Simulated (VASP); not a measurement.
Set up this calculation in VASP 6.6.1, as the native input.

- Task: relaxation of the atoms
- Functional: PBE
- Potentials or basis: VASP PAW PBE potentials, release 64 (Al, N)
- Cutoff: 520 eV
- k mesh: 1 × 1 × 2, shifted
- Occupations: gaussian, width 0.01 eV
- Spin: no spin polarisation
- Dipole correction: no
- Further INCAR settings: LREAL = Auto; ALGO = Normal; EDIFF = 1e-06; ISYM = 0; IBRION = 2; EDIFFG = -0.03; NSW = 100

The structure of AlN lies in POSCAR:

```
AlN
1.0
    9.3892708700      0.0000000900      0.0000000000
   -4.6946355100      8.1313470500      0.0000000000
    0.0000000000      0.0000000000      5.0174032950
Al N
18 18
Direct
    0.2222222233      0.1111111100      0.4992353700
    0.1111111100      0.2222222233      0.9992353700
    0.2222222233      0.4444444433      0.4992353700
    0.1111111100      0.5555555567      0.9992353700
    0.2222222233      0.7777777767      0.4992353700
    0.1111111100      0.8888888900      0.9992353700
    0.5555555567      0.1111111100      0.4992353700
    0.4444444433      0.2222222233      0.9992353700
    0.5555555567      0.4444444433      0.4992353700
    0.4444444433      0.5555555567      0.9992353700
    0.5555555567      0.7777777767      0.4992353700
    0.4444444433      0.8888888900      0.9992353700
    0.8888888900      0.1111111100      0.4992353700
    0.7777777767      0.2222222233      0.9992353700
    0.8888888900      0.4444444433      0.4992353700
    0.7777777767      0.5555555567      0.9992353700
    0.8888888900      0.7777777767      0.4992353700
    0.7777777767      0.8888888900      0.9992353700
    0.2222222233      0.1111111100      0.8807646300
    0.1111111100      0.2222222233      0.3807646300
    0.2222222233      0.4444444433      0.8807646300
    0.1111111100      0.5555555567      0.3807646300
    0.2222222233      0.7777777767      0.8807646300
    0.1111111100      0.8888888900      0.3807646300
    0.5555555567      0.1111111100      0.8807646300
    0.4444444433      0.2222222233      0.3807646300
    0.5555555567      0.4444444433      0.8807646300
    0.4444444433      0.5555555567      0.3807646300
    0.5555555567      0.7777777767      0.8807646300
    0.4444444433      0.8888888900      0.3807646300
    0.8888888900      0.1111111100      0.8807646300
    0.7777777767      0.2222222233      0.3807646300
    0.8888888900      0.4444444433      0.8807646300
    0.7777777767      0.5555555567      0.3807646300
    0.8888888900      0.7777777767      0.8807646300
    0.7777777767      0.8888888900      0.3807646300
```

The input as run:

INCAR

```
SYSTEM = AlN
PREC     = Accurate       ! precision mode
ENCUT    = 520            ! plane-wave cutoff, eV
EDIFF    = 1E-6           ! SCF threshold, eV
ISMEAR   = 0              ! smearing method
SIGMA    = 0.01           ! smearing width, eV
LREAL    = Auto         
LASPH    = .TRUE.         ! aspherical terms in the spheres
NELM     = 100            ! most SCF steps
ALGO     = Normal         ! electronic algorithm
ISIF     = 2              ! what is computed and relaxed
LWAVE    = .FALSE.        ! write WAVECAR
LCHARG   = .FALSE.        ! write CHGCAR
GGA      = PE             ! functional
IBRION   = 2              ! ionic algorithm
NSW      = 100            ! ionic steps
EDIFFG   = -0.03          ! ionic threshold
ISYM     = 0            
LUSENCCL = .FALSE.
```

KPOINTS

```
Automatic mesh
0
Gamma
  1 1 2
  0.25 0.25 0.25
```

Potentials or basis: VASP PAW PBE potentials, release 64 (Al, N).

Launch:

```console
$ cat potpaw_PBE.64/Al/POTCAR potpaw_PBE.64/N/POTCAR > POTCAR
$ mpirun -np 1 vasp_std > vasp.out
```

Results of the run:

```json
{"Pressure after relaxing": "-0.2 GPa", "Largest force after relaxing": "0.023 eV/Å", "Band gap on the k mesh": "5.43 eV"}
```

Caveat: the relaxation stopped at its first step, so nothing moved; a shifted mesh leaves out Γ, where band edges can lie.

It took 2.3 min on 1 × NVIDIA H100 80GB with 1 thread of AMD EPYC 7R13 Processor (Zen 3) (shared host), peak memory 1.5 GiB.
